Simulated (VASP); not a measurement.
# Co (P6_3/mmc) in VASP: single point with PBE

Aim: the single point of Co with PBE.

Everything below comes from runs of VASP 6.6.1. Logs are shortened: lines on timing, memory, paths and dates and some standing lists are left out, and cuts for length are marked.

## 1. The cell of the first run

Symmetry: P6_3/mmc, No. 194, hexagonal system. The conventional cell has a = 2.505 Å, b = 2.505 Å, c = 4.089 Å, α = 90.00°, β = 90.00°, γ = 120.00°. Within 3.3 Å of Co (site symmetry -6m2) lie 12 Co at 2.50 to 2.51 Å.

## 2. Single point, PBE, collinear spin, ferromagnetic start

The input, INCAR:

```
SYSTEM = Co
ALGO     = Normal         ! electronic algorithm
EDIFF    = 1E-6           ! SCF threshold, eV
ENCUT    = 520            ! plane-wave cutoff, eV
GGA      = PE             ! functional
ISIF     = 2              ! what is computed and relaxed
ISMEAR   = -1             ! smearing method
ISPIN    = 2              ! spin polarisation
ISYM     = 0            
LASPH    = .True.         ! aspherical terms in the spheres
LCHARG   = .False.        ! write CHGCAR
LMAXMIX  = 4              ! l up to which the mixer works
LORBIT   = 11             ! projections on sites
LREAL    = .False.        ! projectors in reciprocal space
LWAVE    = .False.        ! write WAVECAR
MAGMOM   = 3 3            ! initial moments
NBANDS   = 20             ! bands
NELM     = 150            ! most SCF steps
PREC     = Accurate       ! precision mode
SIGMA    = 0.05           ! smearing width, eV
```

The input, KPOINTS:

```
k-points
0
Gamma
  13 13 7
  0 0 0
```

The input, POSCAR:

```
Co
1.0
    2.5053999800      0.0000000000      0.0000000000
   -1.2526999900      2.1697400300      0.0000000000
    0.0000000000      0.0000000000      4.0893000000
Co
2
Direct
    0.3333333300      0.6666666700      0.2500000000
    0.6666666700      0.3333333300      0.7500000000
```

Potentials or basis: VASP PAW PBE potentials, release 64 (Co).

The run is started by

```bash
$ cat potpaw_PBE.64/Co/POTCAR > POTCAR
$ mpirun -np 1 vasp_std > vasp.out
```

OUTCAR:

```text
SYSTEM = Co
   EDIFF = 1E-6
   ENCUT = 520
   GGA = PE
   ISIF = 2
   ISMEAR = -1
   ISPIN = 2
   ISYM = 0
   LASPH = .True.
   LORBIT = 11
   LREAL = .False.
   NELM = 150
   PREC = Accurate

 ion  position               nearest neighbor table
   1  0.333  0.667  0.250-   2 2.50   2 2.50   2 2.50   2 2.50   2 2.50   2 2.50
   2  0.667  0.333  0.750-   1 2.50   1 2.50   1 2.50   1 2.50   1 2.50   1 2.50

IMPORTANT INFORMATION: All symmetrisations will be switched off!
NOSYMM: (Re-)initialisation of all symmetry stuff for point group C_1.

----------------------------------------------------------------------------------------

                                     Primitive cell

  volume of cell :      22.2297

  direct lattice vectors                    reciprocal lattice vectors
     2.505399980  0.000000000  0.000000000     0.399137865  0.230442354  0.000000000
    -1.252699990  2.169740030  0.000000000     0.000000000  0.460884708  0.000000000
     0.000000000  0.000000000  4.089300000     0.000000000  0.000000000  0.244540630

  length of vectors
     2.505399980  2.505399981  4.089300000     0.460884708  0.460884708  0.244540630

  position of ions in fractional coordinates (direct lattice)
     0.333333330  0.666666670  0.250000000
     0.666666670  0.333333330  0.750000000

  ion indices of the primitive-cell ions
   primitive index   ion index
                 1           1
                 2           2

----------------------------------------------------------------------------------------

 KPOINTS: k-points

Automatic generation of k-mesh.
 Grid dimensions read from file:
 generate k-points for:   13   13    7

 Generating k-lattice:

  Cartesian coordinates                     Fractional coordinates (reciprocal lattice)
     0.030702913  0.017726335  0.000000000     0.076923077  0.000000000  0.000000000
     0.000000000  0.035452670  0.000000000     0.000000000  0.076923077  0.000000000
     0.000000000  0.000000000  0.034934376     0.000000000  0.000000000  0.142857143

  Length of vectors
     0.035452670  0.035452670  0.034934376

  Shift w.r.t. Gamma in fractional coordinates (k-lattice)
     0.000000000  0.000000000  0.000000000

 Subroutine IBZKPT returns following result:
 ===========================================

 Found    592 irreducible k-points:

 Following reciprocal coordinates:
            Coordinates               Weight
  0.000000  0.000000  0.000000      1.000000
  0.076923  0.000000  0.000000      2.000000
  0.000000  0.076923  0.000000      2.000000
 -0.076923  0.076923  0.000000      2.000000
  0.153846  0.000000  0.000000      2.000000
  0.000000  0.153846  0.000000      2.000000
[... 16 lines left out ...]
  0.153846  0.076923  0.000000      2.000000
 -0.076923  0.230769  0.000000      2.000000
 [... further k-points ...]
   k-points           NKPTS =    592   k-points in BZ     NKDIM =    592   number of bands    NBANDS=     20
   number of dos      NEDOS =    301   number of ions     NIONS =      2
   total plane-waves  NPLWV =  12000
   dimension x,y,z NGX =    20 NGY =   20 NGZ =   30
   dimension x,y,z NGXF=    40 NGYF=   40 NGZF=   60
   ions per type =               2
   NGX,Y,Z   is equivalent  to a cutoff of  13.27, 13.27, 12.20 a.u.
   NGXF,Y,Z  is equivalent  to a cutoff of  26.54, 26.54, 24.39 a.u.
 SYSTEM =  Co
   PREC   = accura    normal or accurate (medium, high low for compatibility)
   ISTART =      0    job   : 0-new  1-cont  2-samecut
   ICHARG =      2    charge: 1-file 2-atom 10-const
   ISPIN  =      2    spin polarized calculation?
   LNONCOLLINEAR =      F non collinear calculations
   LSORBIT =      F    spin-orbit coupling
   LASPH  =      T    aspherical Exc in radial PAW
   ENCUT  =  520.0 eV  38.22 Ry    6.18 a.u.   4.66  4.66  7.60*2*pi/ulx,y,z
   NELM   =    150;   NELMIN=  2; NELMDL= -5     # of ELM steps
   EDIFF  = 0.1E-05   stopping-criterion for ELM
   LREAL  =      F    real-space projection
   EDIFFG = 0.1E-04   stopping-criterion for IOM
   NSW    =      0    number of steps for IOM
   IBRION =     -1    ionic relax: 0-MD 1-quasi-New 2-CG
   NFREE  =      0    steps in history (QN), initial steepest desc. (CG)
   ISIF   =      2    stress and relaxation
   ISYM   =      0    0-nonsym 1-usesym 2-fastsym
   POTIM  = 0.5000    time-step for ionic-motion
   TEBEG  =    0.0;   TEEND  =   0.0 temperature during run
   PSTRESS=    0.0 pullay stress
   NELECT =      18.0000    total number of electrons
   NUPDOWN=      -1.0000    fix difference up-down
   EMIN   =  10.00;   EMAX   =-10.00  energy-range for DOS
   EFERMI =   0.00;   METHOD = LEGACY
   ISMEAR =    -1;   SIGMA  =   0.05  broadening in eV -4-tet -1-fermi 0-gaus
   EFERMI_NEDOS =   21; number of points for ismear=-14 and -15
   IALGO  =     38    algorithm
   IMIX   =      4    mixing-type and parameters
     AMIX     =   0.40;   BMIX     =  1.00
     AMIX_MAG =   1.60;   BMIX_MAG =  1.00
  volume/ion in A,a.u.               =      11.11        75.01
  Fermi-wavevector in a.u.,A,eV,Ry     =   1.525882  2.883500 31.678680  2.328317
  Thomas-Fermi vector in A             =   2.633992
   LORBIT       =     11    0 simple, 1 ext, 2 COOP (PROOUT), +10 PAW based schemes
   GGA     = PE    functional components
   LHFCALC =     F    Hartree Fock is set to
   AEXX    =    0.0000 exact exchange contribution
   IVDW    =     0    specifies the selected vdW correction
   LEPSILON=     F    determine dielectric tensor
   LRPA    =     F    only Hartree local field effects (RPA)
 spin polarized calculation
  energy-cutoff  :      520.00
  volume of cell :       22.23
 maximum number of plane-waves:       615
   NGX =  9   NGY =  9   NGZ = 15

 number of electron      18.0000005 magnetization       3.2376937

 Free energy of the ion-electron system (eV)
  ---------------------------------------------------
  ext. energy  EPLUGINS =         0.00000000
  ---------------------------------------------------
  free energy    TOTEN  =       -14.06922397 eV

  energy without entropy =      -14.05336308  energy(sigma->0) =      -14.06129353

 E-fermi :   9.9142     XC(G=0): -13.2629

 val. band max:        9.9079633375   @ k =   0.0000   0.2308   0.1429
 cond. band min:       9.9148770286   @ k =   0.4615   0.3077   0.4286
 fundamental gap:      0.0069136911
 Fermi energy:         9.9142058895

 spin component 1

 k-point     1 :       0.0000    0.0000    0.0000
  band No.  band energies     occupation
      1       1.1553      1.00000
      2       4.8924      1.00000
      3       7.2953      1.00000
      4       7.3625      1.00000
      5       7.3625      1.00000
      6       7.6511      1.00000
[... 12 lines left out ...]
     19      35.5753      0.00000
     20      35.5753      0.00000

 k-point     2 :       0.0769    0.0000    0.0000
  band No.  band energies     occupation
      1       1.3602      1.00000
      2       5.0162      1.00000
      3       7.1423      1.00000
      4       7.4564      1.00000
      5       7.4891      1.00000
      6       7.6083      1.00000
[... 12 lines left out ...]
     19      37.2250      0.00000
     20      37.6782      0.00000

 k-point     3 :       0.0000    0.0769    0.0000
  band No.  band energies     occupation
      1       1.3602      1.00000
      2       5.0162      1.00000
      3       7.1423      1.00000
      4       7.4564      1.00000
      5       7.4891      1.00000
      6       7.6083      1.00000
[... 12 lines left out ...]
     19      37.2250      0.00000
     20      37.6782      0.00000

 k-point     4 :      -0.0769    0.0769    0.0000
  band No.  band energies     occupation
      1       1.3602      1.00000
      2       5.0162      1.00000
      3       7.1423      1.00000
      4       7.4564      1.00000
      5       7.4891      1.00000
      6       7.6083      1.00000
[... 429 lines left out ...]
 k-point    23 :       0.1538    0.0769    0.0000
  band No.  band energies     occupation
      1       2.5262      1.00000
      2       5.5830      1.00000
      3       6.7293      1.00000
      4       6.8519      1.00000
      5       7.3975      1.00000
      6       7.5815      1.00000
[... 12 lines left out ...]
     19      35.1515      0.00000
     20      36.5792      0.00000

 k-point    24 :      -0.0769    0.2308    0.0000
  band No.  band energies     occupation
      1       2.5262      1.00000
      2       5.5830      1.00000
      3       6.7293      1.00000
      4       6.8519      1.00000
      5       7.3975      1.00000
      6       7.5815      1.00000
[... 12 lines left out ...]
     19      35.1515      0.00000
     20      36.5792      0.00000

 [... further k-points ...]

 spin component 2

 k-point     1 :       0.0000    0.0000    0.0000
  band No.  band energies     occupation
      1       1.1385      1.00000
      2       5.8253      1.00000
      3       8.9213      1.00000
      4       9.0095      1.00000
      5       9.0095      1.00000
      6       9.3496      0.99999
[... 12 lines left out ...]
     19      35.8520      0.00000
     20      35.8520      0.00000

 k-point     2 :       0.0769    0.0000    0.0000
  band No.  band energies     occupation
      1       1.3442      1.00000
      2       5.9670      1.00000
      3       8.7420      1.00000
      4       9.1131      1.00000
      5       9.1257      1.00000
      6       9.1467      1.00000
[... 12 lines left out ...]
     19      37.0893      0.00000
     20      37.9626      0.00000

 k-point     3 :       0.0000    0.0769    0.0000
  band No.  band energies     occupation
      1       1.3442      1.00000
      2       5.9670      1.00000
      3       8.7420      1.00000
      4       9.1131      1.00000
      5       9.1257      1.00000
      6       9.1467      1.00000
[... 12 lines left out ...]
     19      37.0893      0.00000
     20      37.9626      0.00000

 k-point     4 :      -0.0769    0.0769    0.0000
  band No.  band energies     occupation
      1       1.3442      1.00000
      2       5.9670      1.00000
      3       8.7420      1.00000
      4       9.1131      1.00000
      5       9.1257      1.00000
      6       9.1467      1.00000
[... 429 lines left out ...]
 k-point    23 :       0.1538    0.0769    0.0000
  band No.  band energies     occupation
      1       2.5256      1.00000
      2       6.6488      1.00000
      3       7.9519      1.00000
      4       8.2117      1.00000
      5       9.0032      1.00000
      6       9.2822      1.00000
[... 12 lines left out ...]
     19      35.2917      0.00000
     20      37.0121      0.00000

 k-point    24 :      -0.0769    0.2308    0.0000
  band No.  band energies     occupation
      1       2.5256      1.00000
      2       6.6488      1.00000
      3       7.9519      1.00000
      4       8.2117      1.00000
      5       9.0032      1.00000
      6       9.2822      1.00000
[... 12 lines left out ...]
     19      35.2917      0.00000
     20      37.0121      0.00000

 [... further k-points ...]
[... 5 lines left out ...]
  --------------------------------------------------------------------------------------
  -------------------------------------------------------------------------------------
  Total       -0.6339651     -0.6339648     -0.9751928     -0.0000005     -0.0000008     -0.0000006
  in kB      -45.6922125    -45.6921906    -70.2857556     -0.0000344     -0.0000608     -0.0000453
  external PRESSURE =     -53.8900529 kB  Pullay stress =       0.0000000 kB

 VOLUME and BASIS-vectors are now :
 -----------------------------------------------------------------------------
  energy-cutoff  :      520.00
  volume of cell :       22.23
      direct lattice vectors                 reciprocal lattice vectors
     2.505399980  0.000000000  0.000000000     0.399137865  0.230442354  0.000000000
    -1.252699990  2.169740030  0.000000000     0.000000000  0.460884708  0.000000000
     0.000000000  0.000000000  4.089300000     0.000000000  0.000000000  0.244540630

 POSITION                                       TOTAL-FORCE (eV/Angst)
 -----------------------------------------------------------------------------------
     -0.00000      1.44649      1.02232        -0.000000      0.000001     -0.000000
      1.25270      0.72325      3.06697         0.000000     -0.000001      0.000000
 -----------------------------------------------------------------------------------
    total drift:                               -0.000001      0.000000     -0.000001

  FREE ENERGIE OF THE ION-ELECTRON SYSTEM (eV)
  ---------------------------------------------------
  free  energy   TOTEN  =       -14.0692239715 eV

  energy  without entropy=      -14.0533630831  energy(sigma->0) =      -14.06129353

 total charge

# of ion       s       p       d       tot
------------------------------------------
    1        0.479   0.501   7.247   8.226
    2        0.479   0.501   7.246   8.226
--------------------------------------------------
tot          0.957   1.003  14.493  16.453

 magnetization (x)

# of ion       s       p       d       tot
------------------------------------------
    1       -0.015  -0.055   1.715   1.644
    2       -0.015  -0.055   1.715   1.645
--------------------------------------------------
tot         -0.030  -0.111   3.429   3.289
```

Wall time 7.5 min (1 thread of Intel Xeon 8481C, shared host); peak memory 0.44 GiB.

What came out:

| Item | Value |
| --- | --- |
| Free energy | -14.0692 eV |
| Pressure | -5.4 GPa |
| Net moment | 3.24 μB per cell |
| Site moments | Co +1.64, +1.65 μB |
| Valence electrons inside the program's atomic spheres | Co 8.23 |

Caveat: the cell stands under tension.
